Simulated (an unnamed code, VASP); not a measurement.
Zn2CdTe3 in VASP and in the unnamed code

```
Zn Cd Te
1.0
     7.17210    0.00000    0.00000
    -3.58605    6.21122    0.00000
     0.00000    0.00000    3.93528
Zn Cd Te
2 1 3
Direct
  0.33333 0.66667 0.00000
  0.66667 0.33333 0.00000
  0.00000 0.00000 0.00000
  0.50000 0.00000 0.50000
  0.00000 0.50000 0.50000
  0.50000 0.50000 0.50000
```

Change from the starting cell: species swapped into the HoCo3Ni2 type (P6/mmm, No. 191).

Alike in both runs: functional PBE; k mesh 6 × 6 × 10; occupations gaussian, width 0.1 eV; no spin polarisation.

The unnamed code relaxed the structure, and its values are those at the end. VASP's run is a single point on that final structure, the one shown.

|  | VASP | unnamed code |
| --- | --- | --- |
| version | VASP 6.6.1 | unnamed code |
| potentials or method | VASP PAW PBE potentials, release 64 (Zn, Cd, Te) | scalar-relativistic, plane waves, PAW |
| plane-wave cutoff (eV) | 520 | 420 |
| valence electrons in the cell | 54 | 92 |

|  | VASP | unnamed code | unnamed code less VASP |
| --- | --- | --- | --- |
| gap on the k mesh at the Fermi level (eV) | none | none | - |
| pressure (GPa) | 0.0 | 0.0 | -0.04 |

A gap of «none» marks a metal or a gap that the smearing closes. VASP's potentials hold 54 valence electrons a cell and the unnamed code's 92, so a difference there can come from the potentials and not from the codes.

Neither program's run includes spin-orbit coupling.

Time and hardware:

|  | VASP | unnamed code |
| --- | --- | --- |
| wall time | not given | 70 s |
| run on | 1 core | 1 thread |
| processor | AMD EPYC 9R45 (Zen 5) | Intel Xeon Platinum 8488C (Sapphire Rapids) |
| launch command | `mpirun -np 1 vasp_std > vasp.out` | `dft run input.yaml --threads 1 --pin off --max-ram 2560MiB --backend cpu --events-out ev --progress --plain --runs-dir out` |

Each time is that of a single run on a shared host, so it is rough. The unnamed code's time covers its whole relaxation, of 3 steps. The unnamed code was a development build. These times show the scale of the cost.
